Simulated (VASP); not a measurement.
# Ag3BiAs in VASP: further runs, part 2 of 2

VASP 6.6.1. Earlier steps stand in the parts before.

**4. Single point, PBE**

This run uses another cell than the first one, of 30.16 Å³/atom.

INCAR reads:

```
ALGO = Normal
EDIFF = 1E-6
ENCUT = 500
GGA = PE
GGA_COMPAT = False
ISIF = 2
ISMEAR = 0
LASPH = True
LCHARG = True
LELF = True
LREAL = False
LVHAR = True
LWAVE = False
NBANDS = 34
NELM = 120
PREC = Accurate
SIGMA = 0.2
```

KPOINTS reads:

```
k-points
0
Gamma
  4 4 3
```

POSCAR reads:

```
Ag3BiAs
1.0
    5.5277928555      0.0000000000      0.0000000000
   -2.7638964278      4.7872090397      0.0000000000
    0.0000000000      0.0000000000      5.6981117972
Ag Bi As
3 1 1
Direct
    0.5000000000      0.0000000000      0.5000000000
    0.0000000000      0.5000000000      0.5000000000
    0.5000000000      0.5000000000      0.5000000000
    0.0000000000      0.0000000000      0.0000000000
    0.0000000000      0.0000000000      0.5000000000
```

Potentials or basis: VASP PAW PBE potentials, release 64 (Ag, Bi_d, As).

Run with:

```
cat potpaw_PBE.64/Ag/POTCAR potpaw_PBE.64/Bi_d/POTCAR potpaw_PBE.64/As/POTCAR > POTCAR
mpirun -np 1 vasp_std > vasp.out
```

OUTCAR:

```text
EDIFF = 1E-6
   ENCUT = 500
   GGA = PE
   ISIF = 2
   ISMEAR = 0
   LASPH = True
   LREAL = False
   NELM = 120
   PREC = Accurate

 ion  position               nearest neighbor table
   1  0.500  0.000  0.500-   2 2.76   2 2.76   5 2.76   5 2.76   3 2.76   3 2.76
   2  0.000  0.500  0.500-   1 2.76   1 2.76   3 2.76   3 2.76   5 2.76   5 2.76
   3  0.500  0.500  0.500-   5 2.76   5 2.76   2 2.76   2 2.76   1 2.76   1 2.76
   4  0.000  0.000  0.000-   5 2.85   5 2.85
   5  0.000  0.000  0.500-   3 2.76   3 2.76   1 2.76   1 2.76   2 2.76   2 2.76   4 2.85   4 2.85

  LATTYP: Found a hexagonal cell.
 ALAT       =     5.5277928555
 C/A-ratio  =     1.0308113828

  Lattice vectors:

 A1 = (   5.5277928555,   0.0000000000,   0.0000000000)
 A2 = (  -2.7638964278,   4.7872090397,   0.0000000000)
 A3 = (   0.0000000000,   0.0000000000,   5.6981117972)

Analysis of symmetry for initial positions (statically):
=====================================================================
 Subroutine PRICEL returns:
 Original cell was already a primitive cell.
[... 158 lines left out ...]

 E-fermi :   3.6824     XC(G=0):  -8.9589

 val. band max:        3.5346333627   @ k =   0.2500   0.0000   0.3333
 cond. band min:       3.8095957245   @ k =   0.5000   0.0000   0.3333
 fundamental gap:      0.2749623618
 Fermi energy:         3.6824275375

 k-point     1 :       0.0000    0.0000    0.0000
  band No.  band energies     occupation
      1     -19.1458      2.00000
      2     -19.1458      2.00000
      3     -19.1043      2.00000
      4     -19.0856      2.00000
      5     -19.0856      2.00000
      6      -8.5366      2.00000
[... 285 lines left out ...]
     33       8.3927      0.00000
     34       9.8217      0.00000

------------------------ aborting loop because EDIFF is reached ----------------------------------------

  FORCE on cell =-STRESS in cart. coord.  units (eV):
  Direction    XX          YY          ZZ          XY          YZ          ZX
  --------------------------------------------------------------------------------------
  -------------------------------------------------------------------------------------
  Total        0.0159739      0.0159739     -0.0526434     -0.0000000      0.0000000      0.0000000
  in kB        0.1697291      0.1697291     -0.5593574     -0.0000000      0.0000000      0.0000000
  external PRESSURE =      -0.0732997 kB  Pullay stress =       0.0000000 kB

 VOLUME and BASIS-vectors are now :
 -----------------------------------------------------------------------------
  energy-cutoff  :      500.00
  volume of cell :      150.79
      direct lattice vectors                 reciprocal lattice vectors
     5.527792856  0.000000000  0.000000000     0.180904029  0.104444990  0.000000000
    -2.763896428  4.787209040  0.000000000     0.000000000  0.208889980  0.000000000
     0.000000000  0.000000000  5.698111797     0.000000000  0.000000000  0.175496732

 POSITION                                       TOTAL-FORCE (eV/Angst)
 -----------------------------------------------------------------------------------
      2.76390      0.00000      2.84906        -0.000000      0.000000      0.000000
     -1.38195      2.39360      2.84906         0.000000      0.000000      0.000000
      1.38195      2.39360      2.84906        -0.000000      0.000000      0.000000
      0.00000      0.00000      0.00000         0.000000      0.000000      0.000000
      0.00000      0.00000      2.84906         0.000000      0.000000      0.000000
 -----------------------------------------------------------------------------------
    total drift:                               -0.000000      0.000000     -0.000000

  FREE ENERGIE OF THE ION-ELECTRON SYSTEM (eV)
  ---------------------------------------------------
  free  energy   TOTEN  =       -14.6413398251 eV

  energy  without entropy=      -14.6002894041  energy(sigma->0) =      -14.62081461
```

OSZICAR:

```text
N       E                     dE             d eps       ncg     rms          rms(c)
DAV:   1     0.409076215678E+03    0.40908E+03   -0.24562E+04   544   0.145E+03
DAV:   2     0.140436779738E+02   -0.39503E+03   -0.38080E+03   560   0.364E+02
DAV:   3    -0.144729928934E+02   -0.28517E+02   -0.27959E+02   640   0.106E+02
DAV:   4    -0.153295548369E+02   -0.85656E+00   -0.85292E+00   582   0.192E+01
DAV:   5    -0.153601287917E+02   -0.30574E-01   -0.30566E-01   734   0.357E+00    0.778E+00
DAV:   6    -0.146695794007E+02    0.69055E+00   -0.25308E+00   602   0.119E+01    0.555E+00
DAV:   7    -0.146529760054E+02    0.16603E-01   -0.26454E-01   584   0.219E+00    0.284E+00
DAV:   8    -0.146418078909E+02    0.11168E-01   -0.23616E-02   586   0.748E-01    0.722E-01
DAV:   9    -0.146414268998E+02    0.38099E-03   -0.31543E-03   586   0.283E-01    0.956E-02
DAV:  10    -0.146413330805E+02    0.93819E-04   -0.81545E-04   610   0.120E-01    0.369E-02
DAV:  11    -0.146413399969E+02   -0.69163E-05   -0.10991E-04   584   0.538E-02    0.141E-02
DAV:  12    -0.146413397452E+02    0.25167E-06   -0.11251E-05   646   0.155E-02    0.347E-03
DAV:  13    -0.146413398251E+02   -0.79931E-07   -0.11314E-06   372   0.690E-03
   1 F= -.14641340E+02 E0= -.14620815E+02  d E =-.410504E-01
```

stdout:

```text
POSCAR found type information on POSCAR AgBiAs
 POSCAR found :  3 types and       5 ions
 scaLAPACK will be used
 LDA part: xc-table for (Slater+PW92), standard interpolation
 POSCAR, INCAR and KPOINTS ok, starting setup
 FFT: planning ... GRIDC
 FFT: planning ... GRID_SOFT
 FFT: planning ... GRID
 WAVECAR not read
 entering main loop
```

Wall time 39 s (1 thread of Intel Xeon 8481C, shared host); peak memory 0.26 GiB.

What came out:

```
Free energy            : -14.6413 eV
Pressure               : 0.0 GPa
Band gap on the k mesh : zero (an odd number of electrons rules out a gap without spin polarisation)
```

Caveat: the k points lie up to 0.37 Å⁻¹ apart, too coarse for converged energies and pressures of a metal; spin-orbit coupling is left out, which moves the levels of the heavy elements.

**5. The runs side by side**

| cell | gap on the mesh (eV) | pressure (GPa) |
| --- | --- | --- |
| a = 5.537, b = 5.537, c = 5.697 Å, angles 90.0, 90.0, 120.0°, 5 atoms, atomic positions A | none | -0.2 |
| a = 5.524, b = 5.524, c = 5.695 Å, angles 90.0, 90.0, 120.0°, 5 atoms, atomic positions B | none | 0.1 |
| a = 5.528, b = 5.528, c = 5.698 Å, angles 90.0, 90.0, 120.0°, 5 atoms, atomic positions A | none | 0.0 |

Alike in all rows: task single point; level PBE; potentials or basis VASP PAW PBE potentials, release 64 (Ag, Bi_d, As); no spin polarisation; k mesh 4 × 4 × 3; cutoff (eV) 500; smearing gaussian 0.2 eV.

Caveats: all runs use coarse meshes; spin-orbit coupling is left out, which moves the levels of the heavy elements.

Absolute energies hang on the potentials; compare differences alone.

The gap in the log of VASP goes by the Fermi energy; the results here count the filled bands.